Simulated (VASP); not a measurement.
# MgS (I4/mmm) in VASP: single point with PBE

Aim: the single point of MgS with PBE.

All numbers are computed with VASP 6.6.1; they aren't measurements. Logs are shortened: lines on timing, memory, paths and dates and some standing lists are left out, and cuts for length are marked.

**1. The cell of the first run**

The structure is tetragonal, space group I4/mmm (No. 139). The conventional cell has a = 3.796 Å, b = 3.796 Å, c = 5.121 Å, α = 90.00°, β = 90.00°, γ = 90.00°. Within 3.4 Å of Mg (site symmetry 4/mmm) lie 6 S at 2.56 to 2.68 Å. Within 3.4 Å of S (site symmetry 4/mmm) lie 6 Mg at 2.56 to 2.68 Å.

**2. Single point, PBE**

The input, INCAR:

```
SYSTEM = MgS
ALGO = Normal
EDIFF = 1E-6
ENCUT = 600
GGA = PE
GGA_COMPAT = .FALSE.
ISIF = 2
ISMEAR = 0
LASPH = .TRUE.
LCHARG = .TRUE.
LELF = .TRUE.
LREAL = .FALSE.
LVHAR = .TRUE.
LWAVE = .FALSE.
NBANDS = 16
NELM = 120
PREC = Accurate
SIGMA = 0.1
```

The input, KPOINTS:

```
k-points
0
G
  6 6 4
  0 0 0
```

The input, POSCAR:

```
MgS
1.0
    3.7963811565      0.0000000000      0.0000000000
    0.0000000000      3.7963811565      0.0000000000
    0.0000000000      0.0000000000      5.1206676899
Mg S
2 2
Direct
    0.0000000000      0.0000000000      0.0000000000
    0.5000000000      0.5000000000      0.5000000000
    0.5000000000      0.5000000000      0.0000000000
    0.0000000000      0.0000000000      0.5000000000
```

Potentials or basis: VASP PAW PBE potentials, release 64 (Mg, S).

Command:

```sh
$ cat potpaw_PBE.64/Mg/POTCAR potpaw_PBE.64/S/POTCAR > POTCAR
$ mpirun -np 1 vasp_std > vasp.out
```

OUTCAR:

```text
SYSTEM = MgS
   EDIFF = 1E-6
   ENCUT = 600
   GGA = PE
   ISIF = 2
   ISMEAR = 0
   LASPH = .TRUE.
   LREAL = .FALSE.
   NELM = 120
   PREC = Accurate

 ion  position               nearest neighbor table
   1  0.000  0.000  0.000-   4 2.56   4 2.56   3 2.68   3 2.68   3 2.68   3 2.68
   2  0.500  0.500  0.500-   3 2.56   3 2.56   4 2.68   4 2.68   4 2.68   4 2.68
   3  0.500  0.500  0.000-   2 2.56   2 2.56   1 2.68   1 2.68   1 2.68   1 2.68
   4  0.000  0.000  0.500-   1 2.56   1 2.56   2 2.68   2 2.68   2 2.68   2 2.68

  LATTYP: Found a simple tetragonal cell.
 ALAT       =     3.7963811565
 C/A-ratio  =     1.3488286552

  Lattice vectors:

 A1 = (   3.7963811565,   0.0000000000,   0.0000000000)
 A2 = (   0.0000000000,   3.7963811565,   0.0000000000)
 A3 = (   0.0000000000,   0.0000000000,   5.1206676899)

Analysis of symmetry for initial positions (statically):
=====================================================================
 Subroutine PRICEL returns following result:

  LATTYP: Found a body centered tetragonal cell.
 ALAT       =     3.7963811565
 C/A-ratio  =     1.3488286552

  Lattice vectors:

 A1 = (  -1.8981905782,  -1.8981905782,  -2.5603338450)
 A2 = (   1.8981905782,   1.8981905782,  -2.5603338449)
 A3 = (   1.8981905782,  -1.8981905782,   2.5603338450)

   2 primitive cells build up your supercell.

 Routine SETGRP: Setting up the symmetry group for a
 simple tetragonal supercell.

 Subroutine GETGRP returns: Found 16 space group operations
 (whereof 16 operations were pure point group operations)
 out of a pool of 16 trial point group operations.

The static configuration has the point symmetry D_4h.

Analysis of symmetry for dynamics (positions and initial velocities):
=====================================================================
 Subroutine PRICEL returns following result:

  LATTYP: Found a body centered tetragonal cell.
 ALAT       =     3.7963811565
 C/A-ratio  =     1.3488286552

  Lattice vectors:

 A1 = (  -1.8981905782,  -1.8981905782,  -2.5603338450)
 A2 = (   1.8981905782,   1.8981905782,  -2.5603338449)
 A3 = (   1.8981905782,  -1.8981905782,   2.5603338450)

   2 primitive cells build up your supercell.

 Routine SETGRP: Setting up the symmetry group for a
 simple tetragonal supercell.

 Subroutine GETGRP returns: Found 16 space group operations
 (whereof 16 operations were pure point group operations)
 out of a pool of 16 trial point group operations.

The dynamic configuration has the point symmetry D_4h.

 Subroutine INISYM returns: Found 16 space group operations
 (whereof 16 operations are pure point group operations),
 and found     2 'primitive' translations

----------------------------------------------------------------------------------------

                                     Primitive cell

  volume of cell :      36.9008

  direct lattice vectors                    reciprocal lattice vectors
    -1.898190578 -1.898190578 -2.560333845     0.000000000 -0.263408746 -0.195287033
     1.898190578  1.898190578 -2.560333845     0.263408746  0.000000000 -0.195287033
     1.898190578 -1.898190578  2.560333845     0.263408746 -0.263408746  0.000000000

  length of vectors
     3.709658251  3.709658251  3.709658251     0.327904243  0.327904243  0.372516221

  position of ions in fractional coordinates (direct lattice)
     0.000000000  0.000000000  0.000000000
     0.500000000  0.500000000  0.000000000

  ion indices of the primitive-cell ions
   primitive index   ion index
                 1           1
                 2           4

----------------------------------------------------------------------------------------

 KPOINTS: k-points

Automatic generation of k-mesh.
 Grid dimensions read from file:
 generate k-points for:    6    6    4

 Generating k-lattice:

  Cartesian coordinates                     Fractional coordinates (reciprocal lattice)
     0.043901458  0.000000000  0.000000000     0.166666667  0.000000000  0.000000000
     0.000000000  0.043901458  0.000000000     0.000000000  0.166666667  0.000000000
     0.000000000  0.000000000  0.048821758     0.000000000  0.000000000  0.250000000

  Length of vectors
     0.043901458  0.043901458  0.048821758

  Shift w.r.t. Gamma in fractional coordinates (k-lattice)
     0.000000000  0.000000000  0.000000000

 Subroutine IBZKPT returns following result:
 ===========================================

 Found     30 irreducible k-points:

 Following reciprocal coordinates:
            Coordinates               Weight
  0.000000  0.000000  0.000000      1.000000
  0.166667  0.000000  0.000000      4.000000
  0.333333  0.000000  0.000000      4.000000
  0.500000  0.000000  0.000000      2.000000
  0.166667  0.166667  0.000000      4.000000
  0.333333  0.166667  0.000000      8.000000
[... 16 lines left out ...]
  0.333333  0.000000  0.500000      4.000000
  0.500000  0.000000  0.500000      2.000000
 [... further k-points ...]
   k-points           NKPTS =     30   k-points in BZ     NKDIM =     30   number of bands    NBANDS=     16
   number of dos      NEDOS =    301   number of ions     NIONS =      4
   total plane-waves  NPLWV =  37800
   dimension x,y,z NGX =    30 NGY =   30 NGZ =   42
   dimension x,y,z NGXF=    60 NGYF=   60 NGZF=   84
   ions per type =               2   2
   NGX,Y,Z   is equivalent  to a cutoff of  13.14, 13.14, 13.64 a.u.
   NGXF,Y,Z  is equivalent  to a cutoff of  26.27, 26.27, 27.27 a.u.
 SYSTEM =  MgS
   PREC   = accura    normal or accurate (medium, high low for compatibility)
   ISTART =      0    job   : 0-new  1-cont  2-samecut
   ICHARG =      2    charge: 1-file 2-atom 10-const
   ISPIN  =      1    spin polarized calculation?
   LNONCOLLINEAR =      F non collinear calculations
   LSORBIT =      F    spin-orbit coupling
   LASPH  =      T    aspherical Exc in radial PAW
   ENCUT  =  600.0 eV  44.10 Ry    6.64 a.u.   7.58  7.58 10.23*2*pi/ulx,y,z
   NELM   =    120;   NELMIN=  2; NELMDL= -5     # of ELM steps
   EDIFF  = 0.1E-05   stopping-criterion for ELM
   LREAL  =      F    real-space projection
   EDIFFG = 0.1E-04   stopping-criterion for IOM
   NSW    =      0    number of steps for IOM
   IBRION =     -1    ionic relax: 0-MD 1-quasi-New 2-CG
   NFREE  =      0    steps in history (QN), initial steepest desc. (CG)
   ISIF   =      2    stress and relaxation
   ISYM   =      2    0-nonsym 1-usesym 2-fastsym
   POTIM  = 0.5000    time-step for ionic-motion
   TEBEG  =    0.0;   TEEND  =   0.0 temperature during run
   PSTRESS=    0.0 pullay stress
   NELECT =      16.0000    total number of electrons
   NUPDOWN=      -1.0000    fix difference up-down
   EMIN   =  10.00;   EMAX   =-10.00  energy-range for DOS
   EFERMI =   0.00;   METHOD = LEGACY
   ISMEAR =     0;   SIGMA  =   0.10  broadening in eV -4-tet -1-fermi 0-gaus
   EFERMI_NEDOS =   21; number of points for ismear=-14 and -15
   IALGO  =     38    algorithm
   IMIX   =      4    mixing-type and parameters
     AMIX     =   0.40;   BMIX     =  1.00
     AMIX_MAG =   1.60;   BMIX_MAG =  1.00
  volume/ion in A,a.u.               =      18.45       124.51
  Fermi-wavevector in a.u.,A,eV,Ry     =   0.983466  1.858482 13.159632  0.967206
  Thomas-Fermi vector in A             =   2.114626
   LORBIT       =      0    0 simple, 1 ext, 2 COOP (PROOUT), +10 PAW based schemes
   GGA     = PE    functional components
   LHFCALC =     F    Hartree Fock is set to
   AEXX    =    0.0000 exact exchange contribution
   IVDW    =     0    specifies the selected vdW correction
   LEPSILON=     F    determine dielectric tensor
   LRPA    =     F    only Hartree local field effects (RPA)
 non-spin polarized calculation
 Gauss-broadening in eV      SIGMA  =   0.10
  energy-cutoff  :      600.00
  volume of cell :       73.80
 maximum number of plane-waves:      2486
   NGX = 15   NGY = 15   NGZ = 21

 number of electron      15.9999998 magnetization

 Free energy of the ion-electron system (eV)
  ---------------------------------------------------
  ext. energy  EPLUGINS =         0.00000000
  ---------------------------------------------------
  free energy    TOTEN  =       -16.95702433 eV

  energy without entropy =      -16.95702433  energy(sigma->0) =      -16.95702433

 E-fermi :   3.8541     XC(G=0):  -9.4940

 val. band max:        3.3878410802   @ k =   0.0000   0.0000   0.0000
 cond. band min:       5.8704740284   @ k =   0.0000   0.0000   0.0000
 fundamental gap:      2.4826329483
 Fermi energy:         3.8541299060

 k-point     1 :       0.0000    0.0000    0.0000
  band No.  band energies     occupation
      1      -9.0971      2.00000
      2      -7.4698      2.00000
      3      -0.6064      2.00000
      4       1.6082      2.00000
      5       1.6082      2.00000
      6       3.1651      2.00000
[... 8 lines left out ...]
     15      13.2964      0.00000
     16      13.9011      0.00000

 k-point     2 :       0.1667    0.0000    0.0000
  band No.  band energies     occupation
      1      -8.9381      2.00000
      2      -7.4823      2.00000
      3      -0.4025      2.00000
      4       0.8682      2.00000
      5       1.7530      2.00000
      6       2.3567      2.00000
[... 8 lines left out ...]
     15      12.1257      0.00000
     16      13.4640      0.00000

 k-point     3 :       0.3333    0.0000    0.0000
  band No.  band energies     occupation
      1      -8.5128      2.00000
      2      -7.6115      2.00000
      3      -0.0147      2.00000
      4       0.1862      2.00000
      5       0.8762      2.00000
      6       2.0779      2.00000
[... 8 lines left out ...]
     15      12.0564      0.00000
     16      12.2390      0.00000

 k-point     4 :       0.5000    0.0000    0.0000
  band No.  band energies     occupation
      1      -7.9885      2.00000
      2      -7.9885      2.00000
      3      -0.0337      2.00000
      4      -0.0337      2.00000
      5       1.0762      2.00000
      6       1.0762      2.00000
[... 8 lines left out ...]
     15      11.2336      0.00000
     16      11.2336      0.00000

 k-point     5 :       0.1667    0.1667    0.0000
  band No.  band energies     occupation
      1      -8.7867      2.00000
      2      -7.4845      2.00000
      3      -0.2048      2.00000
      4       0.8192      2.00000
      5       1.2425      2.00000
      6       1.8838      2.00000
[... 8 lines left out ...]
     15      12.3431      0.00000
     16      12.4516      0.00000

 k-point     6 :       0.3333    0.1667    0.0000
  band No.  band energies     occupation
      1      -8.3855      2.00000
      2      -7.5794      2.00000
      3       0.0204      2.00000
      4       0.3607      2.00000
      5       0.7084      2.00000
      6       1.6030      2.00000
[... 8 lines left out ...]
     15      11.9189      0.00000
     16      12.7111      0.00000
[... 267 lines left out ...]
 k-point    21 :       0.0000    0.0000    0.5000
  band No.  band energies     occupation
      1      -8.3680      2.00000
      2      -8.3680      2.00000
      3       0.7606      2.00000
      4       0.7606      2.00000
      5       2.3597      2.00000
      6       2.3597      2.00000
[... 8 lines left out ...]
     15      13.1349      0.00000
     16      13.1349      0.00000

 k-point    22 :       0.1667    0.0000    0.5000
  band No.  band energies     occupation
      1      -8.2638      2.00000
      2      -8.2638      2.00000
      3       0.1860      2.00000
      4       0.1860      2.00000
      5       2.4181      2.00000
      6       2.4181      2.00000
[... 8 lines left out ...]
     15      11.7975      0.00000
     16      11.7975      0.00000

 k-point    23 :       0.3333    0.0000    0.5000
  band No.  band energies     occupation
      1      -8.0344      2.00000
      2      -8.0344      2.00000
      3      -0.8205      2.00000
      4      -0.8205      2.00000
      5       2.6207      2.00000
      6       2.6207      2.00000
[... 8 lines left out ...]
     15      12.4900      0.00000
     16      12.4900      0.00000

 k-point    24 :       0.5000    0.0000    0.5000
  band No.  band energies     occupation
      1      -7.9066      2.00000
      2      -7.9066      2.00000
      3      -1.2744      2.00000
      4      -1.2744      2.00000
      5       2.7185      2.00000
      6       2.7185      2.00000
[... 8 lines left out ...]
     15      12.9320      0.00000
     16      12.9320      0.00000

 [... further k-points ...]

------------------------ aborting loop because EDIFF is reached ----------------------------------------

  FORCE on cell =-STRESS in cart. coord.  units (eV):
  Direction    XX          YY          ZZ          XY          YZ          ZX
  --------------------------------------------------------------------------------------
  -------------------------------------------------------------------------------------
  Total       -1.5992139     -1.5992139      0.2827629      0.0000000      0.0000000     -0.0000000
  in kB      -34.7176982    -34.7176982      6.1385650      0.0000000      0.0000000     -0.0000000
  external PRESSURE =     -21.0989438 kB  Pullay stress =       0.0000000 kB

 VOLUME and BASIS-vectors are now :
 -----------------------------------------------------------------------------
  energy-cutoff  :      600.00
  volume of cell :       73.80
      direct lattice vectors                 reciprocal lattice vectors
     3.796381156  0.000000000  0.000000000     0.263408746  0.000000000  0.000000000
     0.000000000  3.796381156  0.000000000     0.000000000  0.263408746  0.000000000
     0.000000000  0.000000000  5.120667690     0.000000000  0.000000000  0.195287033

 POSITION                                       TOTAL-FORCE (eV/Angst)
 -----------------------------------------------------------------------------------
      0.00000      0.00000      0.00000        -0.000000     -0.000000      0.000000
      1.89819      1.89819      2.56033        -0.000000     -0.000000     -0.000000
      1.89819      1.89819      0.00000         0.000000      0.000000     -0.000000
      0.00000      0.00000      2.56033        -0.000000     -0.000000      0.000000
 -----------------------------------------------------------------------------------
    total drift:                                0.000000      0.000000      0.000000

  FREE ENERGIE OF THE ION-ELECTRON SYSTEM (eV)
  ---------------------------------------------------
  free  energy   TOTEN  =       -16.9570243266 eV

  energy  without entropy=      -16.9570243266  energy(sigma->0) =      -16.95702433
```

Wall time 41 s (1 thread of Intel Xeon 8481C, shared host); peak memory 0.2 GiB.

What came out:

* Free energy: -16.9570 eV
* Pressure: -2.1 GPa
* Band gap on the k mesh: 2.48 eV

Levels at points of the mesh, in eV from the valence-band top:
```
           k point  band 5  band 6  band 7  band 8  band 9  band 10  band 11  band 12
(0.00, 0.00, 0.00)   -1.78   -0.22    0.00    0.00    2.48     3.28     4.35     7.76
(0.50, 0.00, 0.00)   -2.31   -2.31   -0.72   -0.72    5.38     5.38     7.17     7.17
(0.50, 0.50, 0.00)   -1.78   -1.78   -1.39   -1.39    2.69     2.69     4.53     4.53
(0.00, 0.00, 0.50)   -1.03   -1.03   -1.03   -1.03    4.87     4.87     5.66     5.66
(0.50, 0.00, 0.50)   -0.67   -0.67   -0.56   -0.56    4.38     4.38     6.54     6.54
(0.50, 0.50, 0.50)   -3.03   -3.03   -2.52   -2.52    5.28     5.28     8.00     8.00
```
